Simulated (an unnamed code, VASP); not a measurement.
# One calculation of ZrBF, two programs

The input INCAR:

```
PREC = Accurate
ENCUT = 520
EDIFF = 1E-6
ISMEAR = 0
SIGMA = 0.1
LREAL = False
LASPH = True
NELM = 100
ALGO = Normal
ISIF = 2
LWAVE = False
LCHARG = True
GGA = PE
LELF = True
LVHAR = True
NBANDS = 31
```

KPOINTS

```
regular mesh
0
Gamma
  6 6 4
```

The input POSCAR:

```
ZrBF
1.0
    3.6428014500      0.0000000000      0.0000000000
    0.0000000000      3.6428014500      0.0000000000
    0.0000000000      0.0000000000      6.3699875300
Zr B F
2 2 2
Direct
    0.0000000000      0.5000000000      0.1680000000
    0.5000000000      0.0000000000      0.8320000000
    0.0000000000      0.5000000000      0.6880000200
    0.5000000000      0.0000000000      0.3119999800
    0.0000000000      0.0000000000      0.0000000000
    0.5000000000      0.5000000000      0.0000000000
```

Input for the unnamed code:

```yaml
crystal:
  lattice:
    - [3.64280145, 0.0, 0.0]
    - [0.0, 3.64280145, 0.0]
    - [0.0, 0.0, 6.36998753]
  atoms:
    - { symbol: Zr, position: [0.0, 0.5, 0.168] }
    - { symbol: Zr, position: [0.5, 0.0, 0.832] }
    - { symbol: B, position: [0.0, 0.5, 0.68800002] }
    - { symbol: B, position: [0.5, 0.0, 0.31199998] }
    - { symbol: F, position: [0.0, 0.0, 0.0] }
    - { symbol: F, position: [0.5, 0.5, 0.0] }
basis:
  ecutwfc: 420
kpoints:
  mp_grid: { grid: [6, 6, 4] }
hamiltonian:
  xc: pbe
scf:
  occupations: { method: gaussian, width: 0.1 }
  lower_state_search: "off"
output:
  forces: true
  stress: true
  eigenvalues: true
```

Change from the starting cell: species swapped into the BaMnGe type (P4/nmm, No. 129).

Alike in both runs: task single point; functional PBE; k mesh 6 × 6 × 4; occupations gaussian, width 0.1 eV; no spin polarisation.

|  | VASP | unnamed code |
| --- | --- | --- |
| version | VASP 6.6.1 | unnamed code |
| potentials or method | VASP PAW PBE potentials, release 64 (Zr_sv, B, F) | scalar-relativistic, plane waves, PAW |
| plane-wave cutoff (eV) | 520 | 420 |
| valence electrons in the cell | 44 | 44 |

|  | VASP | unnamed code | unnamed code less VASP |
| --- | --- | --- | --- |
| gap on the k mesh at the Fermi level (eV) | none | none | - |
| pressure (GPa) | 10.7 | 10.5 | -0.22 |
| traceless stress, the component that is largest in VASP (GPa) | 6.14 | 6.25 | +0.112 |
| rms of the force components (eV/Å) | 2.296 | 2.272 | -0.0242 |

Atom by atom the forces differ by 0.024 eV/Å (rms over components). A gap of «none» marks a metal or a gap that the smearing closes.

How long it took:

- unnamed code: 3.8 s of wall time on 1 thread of an Arm Neoverse V2, started by `dft run input.yaml --threads 1 --pin off --max-ram 2048MiB --backend cpu --events-out ev --progress --plain --runs-dir out`.

Each time is that of a single run on a host shared with other jobs, which can slow it. A run may also have computed things that aren't shown. The unnamed code was a development build.
